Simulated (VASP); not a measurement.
Crystal: Mg3Sn2N2.

```
CELL_PARAMETERS angstrom
2.66979 1.54140 4.52705
-2.66979 1.54140 4.52705
0.00000 -3.08281 4.52705
ATOMIC_POSITIONS crystal
Mg 0.00000 0.00000 0.50000
Mg 0.50000 0.00000 0.00000
Mg 0.00000 0.50000 0.00000
Sn 0.50000 0.50000 0.50000
Sn 0.00000 0.00000 0.00000
N 0.28090 0.28090 0.28090
N 0.71910 0.71910 0.71910
```

The cell was generated, and may not be a known phase.

```yaml
Program: VASP 6.6.1
Task: relaxation of cell and atoms
Functional: PBE
Potentials_or_basis: VASP PAW PBE potentials, release 64 (Mg, Sn_d, N)
Cutoff: 600 eV
k_mesh: 4 × 4 × 4
Occupations: gaussian, width 0.2 eV
Spin: no spin polarisation
```

At the start: pressure 13.9 GPa; volume 15.97 Å³/atom.

**Question.** Where does the relaxation end?

**Answer.** Over 19 steps the energy falls by 416.1 meV/atom and the volume is 20.66 Å³/atom (+29.4 %); space group R-3m (No. 166, to 0.1 Å) before and after.

Step by step:
| step | energy change (eV) | largest force (eV/Å) | pressure (GPa) | volume (Å³) |
| --- | --- | --- | --- | --- |
| 1 | 0.0000 | 0.8765 | 13.93 | 111.78 |
| 2 | -1.3118 | 1.2568 | -1.26 | 135.47 |
| 3 | -1.3213 | 1.3050 | -2.45 | 138.83 |
| 4 | -1.6104 | 1.0265 | -0.81 | 136.67 |
| 5 | -2.0034 | 0.5972 | 3.59 | 131.77 |
| 6 | -1.7414 | 1.0329 | 16.68 | 119.75 |
| 7 | -2.0932 | 0.3275 | 7.10 | 127.85 |
| 8 | -2.0426 | 0.3191 | 11.87 | 123.41 |
| 9 | -2.1010 | 0.0504 | 9.49 | 125.55 |
| 10 | -2.2165 | 0.0125 | 9.06 | 126.65 |
| 11 | -2.4931 | 0.2330 | 7.78 | 129.78 |
| 12 | -2.6600 | 0.8217 | 6.25 | 135.25 |
| 13 | -2.6884 | 0.6129 | 6.38 | 134.07 |
| 14 | -2.8069 | 0.3646 | 4.26 | 137.14 |
| 15 | -2.8960 | 0.2265 | -0.82 | 146.57 |
| 16 | -2.9070 | 0.1066 | 0.21 | 144.33 |
| 17 | -2.9071 | 0.0919 | 0.34 | 144.07 |
| 18 | -2.9087 | 0.0858 | 0.30 | 144.21 |
| 19 | -2.9124 | 0.0664 | 0.16 | 144.63 |

Final structure:
```xyz
7
Lattice="3.4403 1.9862 3.5276 -3.4403 1.9862 3.5276 0.0000 -3.9725 3.5276" Properties=species:S:1:pos:R:3 pbc="T T T"
Mg    0.0000   -1.9862    1.7638
Mg    1.7201    0.9931    1.7638
Mg   -1.7201    0.9931    1.7638
Sn    0.0000    0.0000    5.2914
Sn    0.0000    0.0000    0.0000
N     0.0000    0.0000    2.4875
N     0.0000    0.0000    8.0953
```

Caveat: the volume moved by over 15 % at a fixed basis, so the end points are rough; the relaxation stopped at a loose force limit of 0.08 eV/Å, so its end isn't a converged minimum.

The PBE cell relaxation behind this (7 atoms in its input) took 8 min on one MPI rank of Intel Xeon 6975P-C (Granite Rapids). Launch command: `mpirun -np 1 vasp_std > vasp.out`. The host was shared with other jobs, which can slow a run.
